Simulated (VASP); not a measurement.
# Li4GeN2 in VASP: notebook

Runs on Li4GeN2. Level: PBE. Tasks: single point.

Program: VASP 6.6.1. These are calculated values, not measurements. Logs are shortened: lines on timing, memory, paths and dates and some standing lists are left out, and cuts for length are marked.

## (1) The cell of the first run

Symmetry: I4/mmm, No. 139, tetragonal system. Conventional cell: a = 5.691 Å, b = 5.691 Å, c = 4.339 Å, α = 90.00°, β = 90.00°, γ = 90.00°. Li (site symmetry m2m) has 4 Li at 2.28 to 2.31 Å and 4 N at 2.32 Å and 3 Ge at 2.41 to 2.70 Å within 3.0 Å. Ge (site symmetry 4/mmm) has 12 Li at 2.41 to 2.70 Å and 8 N at 3.05 Å within 3.2 Å. N (site symmetry -4m2) has 2 N at 2.17 Å and 8 Li at 2.32 Å within 2.9 Å.

The cell was generated, and may not be a known phase.

## (2) Single point, PBE

Input file INCAR:

```
  PREC = Accurate
  ENCUT = 750
  EDIFF = 1E-6
  ISMEAR = 0
  SIGMA = 0.15
  LREAL = False
  LASPH = True
  NELM = 120
  ALGO = Normal
  ISIF = 2
  LWAVE = False
  LCHARG = False
  GGA = PE
  NBANDS = 27
  GGA_COMPAT = False
```

Input file KPOINTS:

```
Automatic mesh
0
Gamma
  3 3 3
```

Input file POSCAR:

```
Li4GeN2
1.0
   -2.8454170126      2.8454170126      2.1692500531
    2.8454170126     -2.8454170126      2.1692500531
    2.8454170126      2.8454170126     -2.1692500531
Li Ge N
4 1 2
Direct
    0.2997793304      0.2997793304      0.5995586607
    0.7002206696      0.7002206696      0.4004413393
    0.7002206696      0.2997793304      0.0000000000
    0.2997793304      0.7002206696      0.0000000000
    0.0000000000      0.0000000000      0.0000000000
    0.2500000000      0.7500000000      0.5000000000
    0.7500000000      0.2500000000      0.5000000000
```

Potentials or basis: VASP PAW PBE potentials, release 64 (Li_sv, Ge_d, N).

Started as:

```
cat potpaw_PBE.64/Li_sv/POTCAR potpaw_PBE.64/Ge_d/POTCAR potpaw_PBE.64/N/POTCAR > POTCAR
mpirun -np 1 vasp_std > vasp.out
```

OUTCAR:

```text
PREC = Accurate
   ENCUT = 750
   EDIFF = 1E-6
   ISMEAR = 0
   LREAL = False
   LASPH = True
   NELM = 120
   ISIF = 2
   GGA = PE

 ion  position               nearest neighbor table
   1  0.300  0.300  0.600-   3 2.28   4 2.28   2 2.31   2 2.31   5 2.41   5 2.70   5 2.70
   2  0.700  0.700  0.400-   3 2.28   4 2.28   1 2.31   1 2.31   5 2.41   5 2.70   5 2.70
   3  0.700  0.300  0.000-   1 2.28   2 2.28   4 2.31   4 2.31   5 2.41   5 2.70   5 2.70
   4  0.300  0.700  0.000-   1 2.28   2 2.28   3 2.31   3 2.31   5 2.41   5 2.70   5 2.70
   5  0.000  0.000  0.000-   1 2.41   2 2.41   4 2.41   3 2.41   3 2.70   4 2.70   3 2.70   4 2.70
                             2 2.70   1 2.70   1 2.70   2 2.70
   6  0.250  0.750  0.500-
   7  0.750  0.250  0.500-

  LATTYP: Found a body centered tetragonal cell.
 ALAT       =     5.6908340252
 C/A-ratio  =     0.7623663047

  Lattice vectors:

 A1 = (  -2.8454170126,   2.8454170126,   2.1692500531)
 A2 = (   2.8454170126,  -2.8454170126,   2.1692500531)
 A3 = (   2.8454170126,   2.8454170126,  -2.1692500531)

Analysis of symmetry for initial positions (statically):
=====================================================================
 Subroutine PRICEL returns:
 Original cell was already a primitive cell.

 Routine SETGRP: Setting up the symmetry group for a
 body centered tetragonal supercell.

 Subroutine GETGRP returns: Found 16 space group operations
 (whereof 16 operations were pure point group operations)
 out of a pool of 16 trial point group operations.

The static configuration has the point symmetry D_4h.

Analysis of symmetry for dynamics (positions and initial velocities):
=====================================================================
 Subroutine PRICEL returns:
 Original cell was already a primitive cell.

 Routine SETGRP: Setting up the symmetry group for a
 body centered tetragonal supercell.

 Subroutine GETGRP returns: Found 16 space group operations
 (whereof 16 operations were pure point group operations)
 out of a pool of 16 trial point group operations.

The dynamic configuration has the point symmetry D_4h.

 Subroutine INISYM returns: Found 16 space group operations
 (whereof 16 operations are pure point group operations),
 and found     1 'primitive' translations

----------------------------------------------------------------------------------------

                                     Primitive cell

  volume of cell :      70.2524

  direct lattice vectors                    reciprocal lattice vectors
    -2.845417013  2.845417013  2.169250053     0.000000000  0.175721168  0.230494405
     2.845417013 -2.845417013  2.169250053     0.175721168  0.000000000  0.230494405
     2.845417013  2.845417013 -2.169250053     0.175721168  0.175721168  0.000000000

  length of vectors
     4.571481351  4.571481351  4.571481351     0.289837195  0.289837195  0.248507259

  position of ions in fractional coordinates (direct lattice)
     0.299779330  0.299779330  0.599558661
     0.700220670  0.700220670  0.400441339
     0.700220670  0.299779330  0.000000000
     0.299779330  0.700220670  0.000000000
     0.000000000  0.000000000  0.000000000
     0.250000000  0.750000000  0.500000000
     0.750000000  0.250000000  0.500000000

  ion indices of the primitive-cell ions
   primitive index   ion index
                 1           1
                 2           2
                 3           3
                 4           4
                 5           5
                 6           6
                 7           7

----------------------------------------------------------------------------------------

 KPOINTS: Automatic mesh

Automatic generation of k-mesh.
 Grid dimensions read from file:
 generate k-points for:    3    3    3

 Generating k-lattice:

  Cartesian coordinates                     Fractional coordinates (reciprocal lattice)
     0.000000000  0.058573723  0.076831468     0.333333333 -0.000000000  0.000000000
     0.058573723  0.000000000  0.076831468    -0.000000000  0.333333333  0.000000000
     0.058573723  0.058573723  0.000000000     0.000000000  0.000000000  0.333333333

  Length of vectors
     0.096612398  0.096612398  0.082835753

  Shift w.r.t. Gamma in fractional coordinates (k-lattice)
     0.000000000  0.000000000  0.000000000

 Subroutine IBZKPT returns following result:
 ===========================================

 Found      6 irreducible k-points:

 Following reciprocal coordinates:
            Coordinates               Weight
  0.000000  0.000000  0.000000      1.000000
  0.333333  0.000000  0.000000      8.000000
  0.333333  0.333333  0.000000      8.000000
 -0.333333  0.333333  0.000000      4.000000
 -0.333333  0.333333  0.333333      4.000000
 -0.333333 -0.333333  0.333333      2.000000
   k-points           NKPTS =      6   k-points in BZ     NKDIM =      6   number of bands    NBANDS=     27
   number of dos      NEDOS =    301   number of ions     NIONS =      7
   total plane-waves  NPLWV =  74088
   dimension x,y,z NGX =    42 NGY =   42 NGZ =   42
   dimension x,y,z NGXF=    84 NGYF=   84 NGZF=   84
   ions per type =               4   1   2
   NGX,Y,Z   is equivalent  to a cutoff of  15.27, 15.27, 15.27 a.u.
   NGXF,Y,Z  is equivalent  to a cutoff of  30.55, 30.55, 30.55 a.u.
 SYSTEM =  unknown system
   PREC   = accura    normal or accurate (medium, high low for compatibility)
   ISTART =      0    job   : 0-new  1-cont  2-samecut
   ICHARG =      2    charge: 1-file 2-atom 10-const
   ISPIN  =      1    spin polarized calculation?
   LNONCOLLINEAR =      F non collinear calculations
   LSORBIT =      F    spin-orbit coupling
   LASPH  =      T    aspherical Exc in radial PAW
   ENCUT  =  750.0 eV  55.12 Ry    7.42 a.u.  10.21 10.21 10.21*2*pi/ulx,y,z
   NELM   =    120;   NELMIN=  2; NELMDL= -5     # of ELM steps
   EDIFF  = 0.1E-05   stopping-criterion for ELM
   LREAL  =      F    real-space projection
   EDIFFG = 0.1E-04   stopping-criterion for IOM
   NSW    =      0    number of steps for IOM
   IBRION =     -1    ionic relax: 0-MD 1-quasi-New 2-CG
   NFREE  =      0    steps in history (QN), initial steepest desc. (CG)
   ISIF   =      2    stress and relaxation
   ISYM   =      2    0-nonsym 1-usesym 2-fastsym
   POTIM  = 0.5000    time-step for ionic-motion
   TEBEG  =    0.0;   TEEND  =   0.0 temperature during run
   PSTRESS=    0.0 pullay stress
   NELECT =      36.0000    total number of electrons
   NUPDOWN=      -1.0000    fix difference up-down
   EMIN   =  10.00;   EMAX   =-10.00  energy-range for DOS
   EFERMI =   0.00;   METHOD = LEGACY
   ISMEAR =     0;   SIGMA  =   0.15  broadening in eV -4-tet -1-fermi 0-gaus
   EFERMI_NEDOS =   21; number of points for ismear=-14 and -15
   IALGO  =     38    algorithm
   IMIX   =      4    mixing-type and parameters
     AMIX     =   0.40;   BMIX     =  1.00
     AMIX_MAG =   1.60;   BMIX_MAG =  1.00
  volume/ion in A,a.u.               =      10.04        67.73
  Fermi-wavevector in a.u.,A,eV,Ry     =   1.310052  2.475639 23.350809  1.716236
  Thomas-Fermi vector in A             =   2.440609
   LORBIT       =      0    0 simple, 1 ext, 2 COOP (PROOUT), +10 PAW based schemes
   GGA     = PE    functional components
   LHFCALC =     F    Hartree Fock is set to
   AEXX    =    0.0000 exact exchange contribution
   IVDW    =     0    specifies the selected vdW correction
   LEPSILON=     F    determine dielectric tensor
   LRPA    =     F    only Hartree local field effects (RPA)
 non-spin polarized calculation
 Gauss-broadening in eV      SIGMA  =   0.15
  energy-cutoff  :      750.00
  volume of cell :       70.25
 maximum number of plane-waves:      3284
 NGX is ok and might be reduce to    42

 number of electron      36.0000002 magnetization

 Free energy of the ion-electron system (eV)
  ---------------------------------------------------
  ext. energy  EPLUGINS =         0.00000000
  ---------------------------------------------------
  free energy    TOTEN  =       -25.75984676 eV

  energy without entropy =      -25.73542906  energy(sigma->0) =      -25.74763791

 E-fermi :   4.6957     XC(G=0): -10.4279

 val. band max:        4.6462287290   @ k =   0.0000   0.0000   0.0000
 cond. band min:       4.8225368164   @ k =   0.3333   0.3333   0.0000
 fundamental gap:      0.1763080874
 Fermi energy:         4.6956613907

 k-point     1 :       0.0000    0.0000    0.0000
  band No.  band energies     occupation
      1     -41.2735      2.00000
      2     -41.1510      2.00000
      3     -41.1062      2.00000
      4     -41.1062      2.00000
      5     -20.0848      2.00000
      6     -20.0502      2.00000
[... 19 lines left out ...]
     26      13.2981      0.00000
     27      13.7278      0.00000

 k-point     2 :       0.3333    0.0000    0.0000
  band No.  band energies     occupation
      1     -41.2380      2.00000
      2     -41.1556      2.00000
      3     -41.1402      2.00000
      4     -41.1030      2.00000
      5     -20.0849      2.00000
      6     -20.0507      2.00000
[... 19 lines left out ...]
     26      13.7683      0.00000
     27      14.3108      0.00000

 k-point     3 :       0.3333    0.3333    0.0000
  band No.  band energies     occupation
      1     -41.2184      2.00000
      2     -41.1841      2.00000
      3     -41.1444      2.00000
      4     -41.0898      2.00000
      5     -20.0849      2.00000
      6     -20.0509      2.00000
[... 19 lines left out ...]
     26      14.4151      0.00000
     27      14.5318      0.00000

 k-point     4 :      -0.3333    0.3333    0.0000
  band No.  band energies     occupation
      1     -41.2519      2.00000
      2     -41.1912      2.00000
      3     -41.1063      2.00000
      4     -41.0872      2.00000
      5     -20.0848      2.00000
      6     -20.0506      2.00000
[... 19 lines left out ...]
     26      13.4105      0.00000
     27      13.6274      0.00000

 k-point     5 :      -0.3333    0.3333    0.3333
  band No.  band energies     occupation
      1     -41.2334      2.00000
      2     -41.1992      2.00000
      3     -41.1430      2.00000
      4     -41.0606      2.00000
      5     -20.0847      2.00000
      6     -20.0515      2.00000
[... 19 lines left out ...]
     26      12.6436      0.00000
     27      12.9577      0.00000

 k-point     6 :      -0.3333   -0.3333    0.3333
  band No.  band energies     occupation
      1     -41.1926      2.00000
      2     -41.1839      2.00000
      3     -41.1839      2.00000
      4     -41.0761      2.00000
      5     -20.0848      2.00000
      6     -20.0516      2.00000
[... 19 lines left out ...]
     26      12.3193      0.00000
     27      14.9612      0.00000

------------------------ aborting loop because EDIFF is reached ----------------------------------------

  FORCE on cell =-STRESS in cart. coord.  units (eV):
  Direction    XX          YY          ZZ          XY          YZ          ZX
  --------------------------------------------------------------------------------------
  -------------------------------------------------------------------------------------
  Total       -0.0270316     -0.0270316      0.1025006      0.0000000      0.0000000     -0.0000000
  in kB       -0.6164815     -0.6164815      2.3376296      0.0000000      0.0000000     -0.0000000
  external PRESSURE =       0.3682222 kB  Pullay stress =       0.0000000 kB

 VOLUME and BASIS-vectors are now :
 -----------------------------------------------------------------------------
  energy-cutoff  :      750.00
  volume of cell :       70.25
      direct lattice vectors                 reciprocal lattice vectors
    -2.845417013  2.845417013  2.169250053     0.000000000  0.175721168  0.230494405
     2.845417013 -2.845417013  2.169250053     0.175721168  0.000000000  0.230494405
     2.845417013  2.845417013 -2.169250053     0.175721168  0.175721168  0.000000000

 POSITION                                       TOTAL-FORCE (eV/Angst)
 -----------------------------------------------------------------------------------
      1.70599      1.70599      0.00000        -0.006167     -0.006167      0.000000
      1.13942      1.13942      2.16925         0.006167      0.006167     -0.000000
     -1.13942      1.13942      2.16925        -0.006167      0.006167     -0.000000
      1.13942     -1.13942      2.16925         0.006167     -0.006167      0.000000
      0.00000      0.00000      0.00000        -0.000000      0.000000     -0.000000
      2.84542      0.00000      1.08463        -0.000000      0.000000     -0.000000
      0.00000      2.84542      1.08463        -0.000000      0.000000     -0.000000
 -----------------------------------------------------------------------------------
    total drift:                                0.000000      0.000000     -0.000000

  FREE ENERGIE OF THE ION-ELECTRON SYSTEM (eV)
  ---------------------------------------------------
  free  energy   TOTEN  =       -25.7598467639 eV

  energy  without entropy=      -25.7354290580  energy(sigma->0) =      -25.74763791
```

Run time: 22 s. Hardware: 1 thread of Intel Xeon 8481C, shared host; peak memory 0.25 GiB.

What came out:

| Property | Result |
| --- | --- |
| Free energy | -25.7598 eV |
| Pressure | 0.0 GPa |
| Largest force | 0.009 eV/Å |
| Band gap on the k mesh | zero (bands 18 and 19 overlap by 0.52 eV) |

Forces in eV/Å, atoms in the order of the input:
```
Li  -0.006 -0.006  0.000
Li   0.006  0.006  0.000
Li  -0.006  0.006  0.000
Li   0.006 -0.006  0.000
Ge   0.000  0.000  0.000
N    0.000  0.000  0.000
N    0.000  0.000  0.000
```

Caveat: the k points lie up to 0.61 Å⁻¹ apart, too coarse for converged energies and pressures of a metal.

## (3) Single point, PBE

This run uses another cell than the first one, of 15.60 Å³/atom.

Input file INCAR:

```
SYSTEM = Li4GeN2
ALGO = Normal
EDIFF = 1E-6
ENCUT = 750
GGA = PE
GGA_COMPAT = .False.
ISIF = 2
ISMEAR = 0
LASPH = .True.
LCHARG = .True.
LELF = .True.
LREAL = .False.
LVHAR = .True.
LWAVE = .False.
NBANDS = 27
NELM = 120
PREC = Accurate
SIGMA = 0.15
```

Input file KPOINTS:

```
k-points
0
Gamma
  3 3 3
  0 0 0
```

Input file POSCAR:

```
Li4GeN2
1.0
   -3.9172904236      3.9172904236      1.7794946645
    3.9172904236     -3.9172904236      1.7794946645
    3.9172904236      3.9172904236     -1.7794946645
Li Ge N
4 1 2
Direct
    0.5206471312      0.7954896993      0.2748425681
    0.5206471312      0.2458045631      0.7251574319
    0.7954896993      0.5206471312      0.2748425681
    0.2458045631      0.5206471312      0.7251574319
    0.0215269374      0.0215269374      0.0000000000
    0.7712361889      0.2712361889      0.5000000000
    0.2712361889      0.7712361889      0.5000000000
```

Potentials or basis: VASP PAW PBE potentials, release 64 (Li_sv, Ge_d, N).

Started as:

```
cat potpaw_PBE.64/Li_sv/POTCAR potpaw_PBE.64/Ge_d/POTCAR potpaw_PBE.64/N/POTCAR > POTCAR
mpirun -np 1 vasp_std > vasp.out
```

OUTCAR:

```text
SYSTEM = Li4GeN2
   EDIFF = 1E-6
   ENCUT = 750
   GGA = PE
   ISIF = 2
   ISMEAR = 0
   LASPH = .True.
   LREAL = .False.
   NELM = 120
   PREC = Accurate

 ion  position               nearest neighbor table
   1  0.521  0.795  0.275-   7 1.97   6 1.98
   2  0.521  0.246  0.725-   7 1.97   6 1.98
   3  0.795  0.521  0.275-   6 1.97   7 1.98
   4  0.246  0.521  0.725-   6 1.97   7 1.98
   5  0.022  0.022  0.000-
   6  0.771  0.271  0.500-   3 1.97   4 1.97   1 1.98   2 1.98
   7  0.271  0.771  0.500-   1 1.97   2 1.97   3 1.98   4 1.98

[... 369 lines left out ...]
  Total       -0.0161590     -0.0161590     -0.3475406      0.0000000      0.0000000      0.0000000
  in kB       -0.2370261     -0.2370261     -5.0978606      0.0000000      0.0000000      0.0000000
  external PRESSURE =      -1.8573042 kB  Pullay stress =       0.0000000 kB

 VOLUME and BASIS-vectors are now :
 -----------------------------------------------------------------------------
  energy-cutoff  :      750.00
  volume of cell :      109.23
      direct lattice vectors                 reciprocal lattice vectors
    -3.917290424  3.917290424  1.779494665     0.000000000  0.127639247  0.280978645
     3.917290424 -3.917290424  1.779494665     0.127639247  0.000000000  0.280978645
     3.917290424  3.917290424 -1.779494665     0.127639247  0.127639247  0.000000000

 POSITION                                       TOTAL-FORCE (eV/Angst)
 -----------------------------------------------------------------------------------
      2.15328     -0.00000      1.85298         0.053081      0.000000      0.004607
      1.76401      3.91729      0.07348        -0.053081      0.000000      0.004607
     -0.00000      2.15328      1.85298         0.000000      0.053081      0.004607
      3.91729      1.76401      0.07348         0.000000     -0.053081      0.004607
      0.00000      0.00000      0.07661         0.000000      0.000000     -0.010396
      0.00000      3.91729      0.96533         0.000000      0.000000     -0.004016
      3.91729      0.00000      0.96533         0.000000      0.000000     -0.004016
 -----------------------------------------------------------------------------------
    total drift:                               -0.000000     -0.000000      0.000160

  FREE ENERGIE OF THE ION-ELECTRON SYSTEM (eV)
  ---------------------------------------------------
  free  energy   TOTEN  =       -26.6482464114 eV

  energy  without entropy=      -26.6298332341  energy(sigma->0) =      -26.63903982
```

stdout:

```text
POSCAR found type information on POSCAR LiGeN
 POSCAR found :  3 types and       7 ions
 scaLAPACK will be used
 LDA part: xc-table for (Slater+PW92), standard interpolation
 POSCAR, INCAR and KPOINTS ok, starting setup
 FFT: planning ... GRIDC
 FFT: planning ... GRID_SOFT
 FFT: planning ... GRID
 WAVECAR not read
 entering main loop
```

It took 65 s on 1 thread of Intel Xeon (Emerald Rapids), shared host; peak memory 0.39 GiB.

Results:

- Free energy: -26.6482 eV
- Pressure: -0.2 GPa
- Largest force: 0.053 eV/Å
- Band gap on the k mesh: zero (bands 18 and 19 overlap by 1.54 eV)

Forces in eV/Å, atoms in the order of the input:
```
Li   0.053  0.000  0.005
Li  -0.053  0.000  0.005
Li   0.000  0.053  0.005
Li   0.000 -0.053  0.005
Ge   0.000  0.000 -0.010
N    0.000  0.000 -0.004
N    0.000  0.000 -0.004
```

Caveat: the k points lie up to 0.65 Å⁻¹ apart, too coarse for converged energies and pressures of a metal.

The gap in the log of VASP goes by the Fermi energy; the results here count the filled bands.